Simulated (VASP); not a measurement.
# NiO in VASP: further runs, part 2 of 3

VASP 6.6.1.

## (3) Single point, PBE

This run uses another cell than the first one, of 11.74 Å³/atom, 1.035 times its volume.

INCAR

```
PREC = Accurate ; ENCUT = 520
EDIFF = 1E-6 ; ISMEAR = 0
SIGMA = 0.1 ; LREAL = False
LASPH = True ; NELM = 80
ALGO = Normal ; ISIF = 2
LWAVE = False ; LCHARG = True
GGA = PE ; LELF = True
LVHAR = True ; NBANDS = 24
```

KPOINTS

```
regular mesh
0
Gamma
  6 6 4
```

POSCAR

```
NiO
1.0
    3.5957334639      0.0000000000      0.0123167556
    0.0000000000      2.6429907451      0.0000000000
   -0.0379813296      0.0000000000      4.9395995310
Ni O
2 2
Direct
    0.0000000000      0.0000000000      0.0000000000
    0.0000000000      0.0000000000      0.5000000000
    0.8273803888      0.5000000000      0.2494869475
    0.1726196112      0.5000000000      0.7505130525
```

Potentials or basis: VASP PAW PBE potentials, release 64 (Ni, O).

Started as:

```
> cat potpaw_PBE.64/Ni/POTCAR potpaw_PBE.64/O/POTCAR > POTCAR
> mpirun -np 1 vasp_std > vasp.out
```

OUTCAR:

```text
PREC = Accurate
   ENCUT = 520
   EDIFF = 1E-6
   ISMEAR = 0
   LREAL = False
   LASPH = True
   NELM = 80
   ISIF = 2
   GGA = PE

 ion  position               nearest neighbor table
   1  0.000  0.000  0.000-   3 1.91   4 1.91   3 1.91   4 1.91   2 2.47   2 2.47
   2  0.000  0.000  0.500-   3 1.91   4 1.91   3 1.91   4 1.91   1 2.47   1 2.47
   3  0.827  0.500  0.249-   2 1.91   2 1.91   1 1.91   1 1.91
   4  0.173  0.500  0.751-   2 1.91   2 1.91   1 1.91   1 1.91

  LATTYP: Found a simple monoclinic cell.
 ALAT       =     3.5957545586
 B/A-ratio  =     0.7350309099
 C/A-ratio  =     1.3737716161
 COS(beta)  =    -0.0042636200

  Lattice vectors:

 A1 = (   3.5957334639,   0.0000000000,   0.0123167556)
 A2 = (   0.0000000000,   2.6429907451,   0.0000000000)
 A3 = (  -0.0379813296,   0.0000000000,   4.9395995310)

Analysis of symmetry for initial positions (statically):
=====================================================================
 Subroutine PRICEL returns:
 Original cell was already a primitive cell.

 Routine SETGRP: Setting up the symmetry group for a
 simple monoclinic supercell.

 Subroutine GETGRP returns: Found  4 space group operations
 (whereof  4 operations were pure point group operations)
 out of a pool of  4 trial point group operations.

The static configuration has the point symmetry C_2h.

Analysis of symmetry for dynamics (positions and initial velocities):
=====================================================================
 Subroutine PRICEL returns:
 Original cell was already a primitive cell.

 Routine SETGRP: Setting up the symmetry group for a
 simple monoclinic supercell.

 Subroutine GETGRP returns: Found  4 space group operations
 (whereof  4 operations were pure point group operations)
 out of a pool of  4 trial point group operations.

The dynamic configuration has the point symmetry C_2h.

 Subroutine INISYM returns: Found  4 space group operations
 (whereof  4 operations are pure point group operations),
 and found     1 'primitive' translations

----------------------------------------------------------------------------------------

                                     Primitive cell

  volume of cell :      46.9447

  direct lattice vectors                    reciprocal lattice vectors
     3.595733464  0.000000000  0.012316756     0.278100052  0.000000000  0.002138353
     0.000000000  2.642990745  0.000000000     0.000000000  0.378359251  0.000000000
    -0.037981330  0.000000000  4.939599531    -0.000693435  0.000000000  0.202440229

  length of vectors
     3.595754559  2.642990745  4.939745551     0.278108273  0.378359251  0.202441417

  position of ions in fractional coordinates (direct lattice)
     0.000000000  0.000000000  0.000000000
     0.000000000  0.000000000  0.500000000
     0.827380389  0.500000000  0.249486948
     0.172619611  0.500000000  0.750513052

  ion indices of the primitive-cell ions
   primitive index   ion index
                 1           1
                 2           2
                 3           3
                 4           4

----------------------------------------------------------------------------------------

 KPOINTS: regular mesh

Automatic generation of k-mesh.
 Grid dimensions read from file:
 generate k-points for:    6    6    4

 Generating k-lattice:

  Cartesian coordinates                     Fractional coordinates (reciprocal lattice)
     0.046350009  0.000000000  0.000356392     0.166666667  0.000000000  0.000000000
     0.000000000  0.063059875  0.000000000     0.000000000  0.166666667  0.000000000
    -0.000173359  0.000000000  0.050610057     0.000000000  0.000000000  0.250000000

  Length of vectors
     0.046351379  0.063059875  0.050610354

  Shift w.r.t. Gamma in fractional coordinates (k-lattice)
     0.000000000  0.000000000  0.000000000

 Subroutine IBZKPT returns following result:
 ===========================================

 Found     56 irreducible k-points:

 Following reciprocal coordinates:
            Coordinates               Weight
  0.000000  0.000000  0.000000      1.000000
  0.166667  0.000000  0.000000      2.000000
  0.333333  0.000000  0.000000      2.000000
  0.500000  0.000000  0.000000      1.000000
  0.000000  0.166667  0.000000      2.000000
  0.166667  0.166667  0.000000      4.000000
[... 16 lines left out ...]
  0.000000  0.166667  0.250000      4.000000
  0.166667  0.166667  0.250000      4.000000
 [... further k-points ...]
   k-points           NKPTS =     56   k-points in BZ     NKDIM =     56   number of bands    NBANDS=     24
   number of dos      NEDOS =    301   number of ions     NIONS =      4
   total plane-waves  NPLWV =  22400
   dimension x,y,z NGX =    28 NGY =   20 NGZ =   40
   dimension x,y,z NGXF=    56 NGYF=   40 NGZF=   80
   ions per type =               2   2
   NGX,Y,Z   is equivalent  to a cutoff of  12.95, 12.58, 13.46 a.u.
   NGXF,Y,Z  is equivalent  to a cutoff of  25.89, 25.16, 26.92 a.u.
 SYSTEM =  unknown system
   PREC   = accura    normal or accurate (medium, high low for compatibility)
   ISTART =      0    job   : 0-new  1-cont  2-samecut
   ICHARG =      2    charge: 1-file 2-atom 10-const
   ISPIN  =      1    spin polarized calculation?
   LNONCOLLINEAR =      F non collinear calculations
   LSORBIT =      F    spin-orbit coupling
   LASPH  =      T    aspherical Exc in radial PAW
   ENCUT  =  520.0 eV  38.22 Ry    6.18 a.u.   6.69  4.91  9.18*2*pi/ulx,y,z
   NELM   =     80;   NELMIN=  2; NELMDL= -5     # of ELM steps
   EDIFF  = 0.1E-05   stopping-criterion for ELM
   LREAL  =      F    real-space projection
   EDIFFG = 0.1E-04   stopping-criterion for IOM
   NSW    =      0    number of steps for IOM
   IBRION =     -1    ionic relax: 0-MD 1-quasi-New 2-CG
   NFREE  =      0    steps in history (QN), initial steepest desc. (CG)
   ISIF   =      2    stress and relaxation
   ISYM   =      2    0-nonsym 1-usesym 2-fastsym
   POTIM  = 0.5000    time-step for ionic-motion
   TEBEG  =    0.0;   TEEND  =   0.0 temperature during run
   PSTRESS=    0.0 pullay stress
   NELECT =      32.0000    total number of electrons
   NUPDOWN=      -1.0000    fix difference up-down
   EMIN   =  10.00;   EMAX   =-10.00  energy-range for DOS
   EFERMI =   0.00;   METHOD = LEGACY
   ISMEAR =     0;   SIGMA  =   0.10  broadening in eV -4-tet -1-fermi 0-gaus
   EFERMI_NEDOS =   21; number of points for ismear=-14 and -15
   IALGO  =     38    algorithm
   IMIX   =      4    mixing-type and parameters
     AMIX     =   0.40;   BMIX     =  1.00
     AMIX_MAG =   1.60;   BMIX_MAG =  1.00
  volume/ion in A,a.u.               =      11.74        79.20
  Fermi-wavevector in a.u.,A,eV,Ry     =   1.440775  2.722669 28.243403  2.075832
  Thomas-Fermi vector in A             =   2.559481
   LORBIT       =      0    0 simple, 1 ext, 2 COOP (PROOUT), +10 PAW based schemes
   GGA     = PE    functional components
   LHFCALC =     F    Hartree Fock is set to
   AEXX    =    0.0000 exact exchange contribution
   IVDW    =     0    specifies the selected vdW correction
   LEPSILON=     F    determine dielectric tensor
   LRPA    =     F    only Hartree local field effects (RPA)
 non-spin polarized calculation
 Gauss-broadening in eV      SIGMA  =   0.10
  energy-cutoff  :      520.00
  volume of cell :       46.94
 maximum number of plane-waves:      1284
   NGX = 13   NGY =  9   NGZ = 19

 number of electron      31.9999983 magnetization

 Free energy of the ion-electron system (eV)
  ---------------------------------------------------
  ext. energy  EPLUGINS =         0.00000000
  ---------------------------------------------------
  free energy    TOTEN  =       -22.97456949 eV

  energy without entropy =      -22.96385851  energy(sigma->0) =      -22.96921400

 E-fermi :   4.5213     XC(G=0): -10.7982

 val. band max:        4.5081534199   @ k =   0.3333   0.0000   0.0000
 cond. band min:       4.5546157846   @ k =   0.3333   0.0000   0.2500
 fundamental gap:      0.0464623647
 Fermi energy:         4.5212950298

 k-point     1 :       0.0000    0.0000    0.0000
  band No.  band energies     occupation
      1     -15.6093      2.00000
      2     -14.4638      2.00000
      3      -3.1709      2.00000
      4      -1.3867      2.00000
      5      -0.7039      2.00000
      6       0.9256      2.00000
[... 16 lines left out ...]
     23      17.6915      0.00000
     24      19.0263      0.00000
[... 598 lines left out ...]
      2     -14.5708      2.00000
      3      -2.4361      2.00000
      4      -1.3258      2.00000
      5      -1.0236      2.00000
      6      -0.5668      2.00000
[... 16 lines left out ...]
     23      17.8488      0.00000
     24      19.2444      0.00000

 [... further k-points ...]
[... 5 lines left out ...]
  --------------------------------------------------------------------------------------
  -------------------------------------------------------------------------------------
  Total        0.0661317      0.2272551      0.2602684      0.0000000      0.0000000      0.0033528
  in kB        2.2570115      7.7560036      8.8827146      0.0000000      0.0000000      0.1144281
  external PRESSURE =       6.2985766 kB  Pullay stress =       0.0000000 kB

 VOLUME and BASIS-vectors are now :
 -----------------------------------------------------------------------------
  energy-cutoff  :      520.00
  volume of cell :       46.94
      direct lattice vectors                 reciprocal lattice vectors
     3.595733464  0.000000000  0.012316756     0.278100052  0.000000000  0.002138353
     0.000000000  2.642990745  0.000000000     0.000000000  0.378359251  0.000000000
    -0.037981330  0.000000000  4.939599531    -0.000693435  0.000000000  0.202440229

 POSITION                                       TOTAL-FORCE (eV/Angst)
 -----------------------------------------------------------------------------------
      0.00000      0.00000      0.00000        -0.000000      0.000000      0.000000
     -0.01899      0.00000      2.46980        -0.000000      0.000000      0.000000
      2.96556      1.32150      1.24256        -0.032605      0.000000      0.000050
      0.59219      1.32150      3.70936         0.032605      0.000000     -0.000050
 -----------------------------------------------------------------------------------
    total drift:                               -0.000000     -0.000000      0.000000

  FREE ENERGIE OF THE ION-ELECTRON SYSTEM (eV)
  ---------------------------------------------------
  free  energy   TOTEN  =       -22.9745694893 eV

  energy  without entropy=      -22.9638585078  energy(sigma->0) =      -22.96921400
```

Wall time 98 s (1 thread of AMD EPYC 7R13 (Zen 3), shared host); peak memory 0.16 GiB.

What came out:

```
Free energy            : -22.9746 eV
Pressure               : 0.6 GPa
Largest force          : 0.033 eV/Å
Band gap on the k mesh : zero (band 16 reaches 4.63 eV, above the bottom of band 17 at 4.55 eV)
```

Forces in eV/Å, atoms in the order of the input:
```
Ni   0.000  0.000  0.000
Ni   0.000  0.000  0.000
O   -0.033  0.000  0.000
O    0.033  0.000  0.000
```

Levels at points of the mesh, in eV from the Fermi level:
| k point | band 13 | band 14 | band 15 | band 16 | band 17 | band 18 | band 19 | band 20 |
| --- | --- | --- | --- | --- | --- | --- | --- | --- |
| (0.00, 0.00, 0.00) | -0.98 | -0.97 | -0.67 | 0.11 | 0.21 | 2.28 | 2.67 | 4.81 |
| (0.50, 0.00, 0.00) | -1.03 | -0.70 | -0.62 | -0.03 | 0.34 | 2.28 | 5.02 | 5.43 |
| (0.00, 0.50, 0.00) | -1.02 | -0.73 | -0.65 | -0.46 | 0.81 | 2.22 | 7.11 | 7.99 |
| (0.50, 0.50, 0.00) | -0.83 | -0.53 | -0.46 | -0.36 | 0.80 | 2.15 | 4.61 | 8.97 |
| (0.00, 0.00, 0.50) | -0.83 | -0.83 | -0.24 | -0.24 | 0.79 | 0.79 | 4.55 | 4.57 |
| (0.50, 0.00, 0.50) | -0.79 | -0.79 | -0.32 | -0.31 | 0.81 | 0.81 | 5.86 | 5.90 |
| (0.00, 0.50, 0.50) | -0.75 | -0.75 | -0.63 | -0.63 | 1.06 | 1.06 | 7.14 | 7.17 |
| (0.50, 0.50, 0.50) | -0.63 | -0.63 | -0.39 | -0.39 | 1.21 | 1.21 | 5.58 | 5.61 |

Caveat: the k points lie up to 0.40 Å⁻¹ apart; the run has no spin polarisation; semilocal functionals often make such compounds metallic where correlation or magnetic order opens a gap, which also shifts bond lengths. With open d or f shells a metallic result of PBE can be an artefact of self-interaction; +U or a hybrid may open a gap.

## (4) Relaxation of cell and atoms, PBE

INCAR

```
PREC = Accurate
ENCUT = 600
EDIFF = 1E-7
ISMEAR = 0
SIGMA = 0.1
LREAL = False
LASPH = True
NELM = 80
ALGO = Normal
ISIF = 3
LWAVE = False
LCHARG = False
GGA = PE
IBRION = 2
NSW = 90
EDIFFG = -0.04
```

KPOINTS

```
Automatic mesh
0
Gamma
  6 6 4
```

POSCAR

```
NiO
1.0
    3.4253685993      0.0000000000      0.0000000000
    0.0000000000      2.6459063291      0.0000000000
   -0.0533217743      0.0000000000      5.0038205324
Ni O
2 2
Direct
    0.0000000000      0.0000000000      0.0000000000
    0.0000000000      0.0000000000      0.5000000000
    0.8295059745      0.5000000000      0.2488150590
    0.1704940255      0.5000000000      0.7511849410
```

Started as:

```
> cat potpaw_PBE.64/Ni/POTCAR potpaw_PBE.64/O/POTCAR > POTCAR
> mpirun -np 1 vasp_std > vasp.out
```

Run time: 10 min. Hardware: 1 thread of AMD EPYC 7R13 (Zen 3), shared host; peak memory 0.17 GiB.

The run converged. Its results:

```
Free energy                            : -22.9748 eV
Relaxed volume                         : 11.47 Å³/atom
Relaxed cell                           : a = 3.506 Å, b = 2.646 Å, c = 4.944 Å, α = 90.00°, β = 90.47°, γ = 90.00°
Space group after relaxing (to 0.05 Å) : P2/m (No. 10)
Energy gained by relaxing              : 1.2 meV/atom
Ionic steps                            : 9
Pressure after relaxing                : 0.4 GPa
Largest force after relaxing           : 0.006 eV/Å
Band gap on the k mesh                 : zero (band 16 reaches 4.87 eV, above the bottom of band 17 at 4.79 eV)
```

Forces on the atoms (eV/Å):
```
Ni   0.000  0.000  0.000
Ni   0.000  0.000  0.000
O   -0.004  0.000  0.004
O    0.004  0.000 -0.004
```

Stress tensor (GPa, compression positive):
```
0.34 0.00 0.02
0.00 0.23 0.00
0.02 0.00 0.51
```

The path:
```
step  energy change (eV)  largest force (eV/Å)  pressure (GPa)  volume (Å³)
   1              0.0000                0.0710            0.53        45.35
   2             -0.0007                0.0179           -0.39        45.60
   3             -0.0007                0.0215           -0.36        45.58
   4             -0.0014                0.0188           -0.31        45.62
   5             -0.0032                0.0094           -0.25        45.74
   6             -0.0042                0.0253           -0.12        45.96
   7             -0.0043                0.0169           -0.15        45.91
   8             -0.0046                0.0105            0.58        45.84
   9             -0.0047                0.0056            0.36        45.86
```

Final structure:
```xyz
4
Lattice="3.5058 0.0000 0.0049 0.0000 2.6459 0.0000 -0.0473 0.0000 4.9441" Properties=species:S:1:pos:R:3 pbc="T T T"
Ni    0.0000    0.0000    0.0000
Ni   -0.0237    0.0000    2.4720
O     2.8723    1.3230    1.2350
O     0.5861    1.3230    3.7140
```

Levels at points of the mesh, in eV from the Fermi level:
```tsv
k point	band 12	band 13	band 14	band 15	band 16	band 17	band 18	band 19	band 20
(0.00, 0.00, 0.00)	-1.56	-1.00	-0.97	-0.67	0.11	0.20	2.27	2.68	4.85
(0.50, 0.00, 0.00)	-1.29	-1.04	-0.71	-0.59	-0.04	0.35	2.26	5.17	5.60
(0.00, 0.50, 0.00)	-1.07	-1.04	-0.74	-0.66	-0.46	0.80	2.20	7.14	7.87
(0.50, 0.50, 0.00)	-0.90	-0.82	-0.51	-0.46	-0.32	0.79	2.13	4.54	8.95
(0.00, 0.00, 0.50)	-1.53	-0.82	-0.82	-0.24	-0.24	0.77	0.78	4.57	4.60
(0.50, 0.00, 0.50)	-0.88	-0.74	-0.73	-0.31	-0.31	0.80	0.80	5.90	5.98
(0.00, 0.50, 0.50)	-1.09	-0.76	-0.76	-0.64	-0.64	1.04	1.04	7.15	7.21
(0.50, 0.50, 0.50)	-0.76	-0.63	-0.62	-0.36	-0.36	1.20	1.21	5.51	5.55
```

Caveat: the k points lie up to 0.40 Å⁻¹ apart in the final cell; the run has no spin polarisation; semilocal functionals often make such compounds metallic where correlation or magnetic order opens a gap, which also shifts bond lengths.

[end of part 2 of 3]
